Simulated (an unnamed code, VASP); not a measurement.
SiC: VASP beside the unnamed code

```
CELL_PARAMETERS angstrom
0.00000 6.19289 0.00000
-5.36320 -3.09644 0.00000
0.00000 0.00000 21.06000
ATOMIC_POSITIONS crystal
Si 0.16667 0.33333 0.65711
Si 0.16636 0.83319 0.65711
Si 0.66651 0.33334 0.65727
Si 0.66652 0.83349 0.65711
C 0.33318 0.16649 0.65734
C 0.33318 0.66667 0.65710
C 0.83336 0.16685 0.65734
C 0.83300 0.66667 0.65734
```

Alike in both runs: task single point; functional PBE; k mesh 6 × 6 × 1; occupations gaussian, width 0.04 eV; no spin polarisation.

```csv
,VASP,unnamed code
version,VASP 6.6.1,unnamed code
potentials or method,"VASP PAW PBE potentials, release 64 (Si, C)","scalar-relativistic, plane waves, PAW"
plane-wave cutoff (eV),520,420
valence electrons in the cell,32,32
```

The unnamed code gave:

```
gap on the k mesh at the Fermi level (eV) : 2.54
least direct gap on the mesh (eV)         : 2.56
rms of the force components (eV/Å)        : 0.010
```

**Question.** What did VASP give for the same quantities?

**Answer.** gap on the k mesh at the Fermi level (eV): 2.54; least direct gap on the mesh (eV): 2.55; rms of the force components (eV/Å): 0.010.

Atom by atom the forces differ by 0.000 eV/Å (rms over components). The functional is the same, so the differences come from potentials, cutoffs and numerics. The unnamed code's warnings: structure snapped to symmetry, xc potential rough in thin density.

How long it took:

|  | VASP | unnamed code |
| --- | --- | --- |
| wall time | not given | 6.4 s |
| run on | 1 core | 2 threads |
| processor | virtual AMD Turin | AMD EPYC 7R13 (Zen 3) |
| launch command | `mpirun -np 1 vasp_std > vasp.out` | `dft run input.yaml --threads 2 --pin off --max-ram 32768MiB --backend cpu --events-out ev --progress --plain --runs-dir out` |

Each run was timed once on a host shared with other jobs, which can slow it. A run may also have computed things that aren't shown. The unnamed code was a development build.
